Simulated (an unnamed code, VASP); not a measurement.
## One calculation of Eu, two programs

File POSCAR:

```
Eu
1.0
   -2.2274745855      2.2274745855      2.2274745855
    2.2274745855     -2.2274745855      2.2274745855
    2.2274745855      2.2274745855     -2.2274745855
Eu
1
Direct
    0.0000000000      0.0000000000      0.0000000000
```

INCAR.step1

```
SYSTEM = Eu
ALGO     = Normal         ! electronic algorithm
EDIFF    = 1E-4           ! SCF threshold, eV
ENCUT    = 520            ! plane-wave cutoff, eV
GGA      = PE             ! functional
ISMEAR   = 1              ! smearing method
ISPIN    = 2              ! spin polarisation
LASPH    = .True.         ! aspherical terms in the spheres
LCHARG   = .False.        ! write CHGCAR
LMAXMIX  = 6              ! l up to which the mixer works
LREAL    = .False.        ! projectors in reciprocal space
LWAVE    = .True.         ! write WAVECAR
MAGMOM   = 7.31           ! initial moments
NBANDS   = 18             ! bands
NELM     = 150            ! most SCF steps
PREC     = Accurate       ! precision mode
SIGMA    = 1.0            ! smearing width, eV
```

Contents of INCAR.step2:

```
SYSTEM = Eu
ALGO     = Normal         ! electronic algorithm
EDIFF    = 1E-7           ! SCF threshold, eV
ENCUT    = 520            ! plane-wave cutoff, eV
ISIF     = 2              ! what is computed and relaxed
ISMEAR   = 1              ! smearing method
ISPIN    = 2              ! spin polarisation
ISTART   = 1            
LASPH    = .True.         ! aspherical terms in the spheres
LCHARG   = .False.        ! write CHGCAR
LMAXMIX  = 6              ! l up to which the mixer works
LMIXTAU  = .True.       
LORBIT   = 11             ! projections on sites
LREAL    = .False.        ! projectors in reciprocal space
LWAVE    = .False.        ! write WAVECAR
MAGMOM   = 7.31           ! initial moments
METAGGA  = R2SCAN         ! meta-GGA
NBANDS   = 18             ! bands
NELM     = 150            ! most SCF steps
PREC     = Accurate       ! precision mode
SIGMA    = 1.0            ! smearing width, eV
```

File KPOINTS:

```
k-points
0
Gamma
  10 10 10
  0 0 0
```

Input for the unnamed code:

```yaml
crystal:
  lattice:
    - [-2.2274745855, 2.2274745855, 2.2274745855]
    - [2.2274745855, -2.2274745855, 2.2274745855]
    - [2.2274745855, 2.2274745855, -2.2274745855]
  atoms:
    - { symbol: Eu, position: [0.0, 0.0, 0.0], spin: 7.31 }
hamiltonian:
  xc: r2scan
  pseudopotentials:
    kind: paw
    paw:
      Eu: "pseudopotentials/Eu.paw"
basis:
  ecutwfc: 500
  fft_grid_basis: typed
kpoints:
  mp_grid: { grid: [10, 10, 10], shift: [0, 0, 0] }
magnetization:
  spin_polarized: true
scf:
  occupations: { method: cold, width: 1.0 }
  lower_state_search: "off"
output:
  stress: true
  write_density: true
  write_potential: true
  elf: true
  volumetric_format: npy
```

Alike in both runs: task single point; functional r2SCAN; k mesh 10 × 10 × 10; collinear spin.

|  | VASP | unnamed code |
| --- | --- | --- |
| version | VASP 6.6.1 | unnamed code |
| potentials or method | VASP PAW PBE potentials, release 64 (Eu) | plane waves (500 eV) with PAW, scalar-relativistic |
| plane-wave cutoff (eV) | 520 | 500 |
| occupations | methfessel-paxton of order 1, width 1 eV | cold, width 1 eV |
| valence electrons in the cell | 17 | 17 |

The unnamed code gave:

```
pressure (GPa)                                                : -0.5
net moment per atom (μB)                                      : 7.88
size of the moment on the site where the two differ most (μB) : 7.30
```

Task: What did VASP give for the same quantities?

Result: Pressure (GPa): -0.7; net moment per atom (μB): 7.92; size of the moment on the site where the two differ most (μB): 6.72.

VASP's potentials were made for PBE, not for r2SCAN. Site moments also hang on the region over which each program counts them. The unnamed code's warnings: stability check not made.

Spin-orbit coupling is off throughout.

How long it took:

- unnamed code: 16 s of wall time on 2 threads of an Arm Neoverse V2, started by `dft run input.yaml --threads 2 --pin off --max-ram 5120MiB --backend cpu --events-out ev --progress --plain --runs-dir out`.

Each run was timed once on a host shared with other jobs, which can slow it. A run may also have computed things that aren't shown. The unnamed code was a development build.
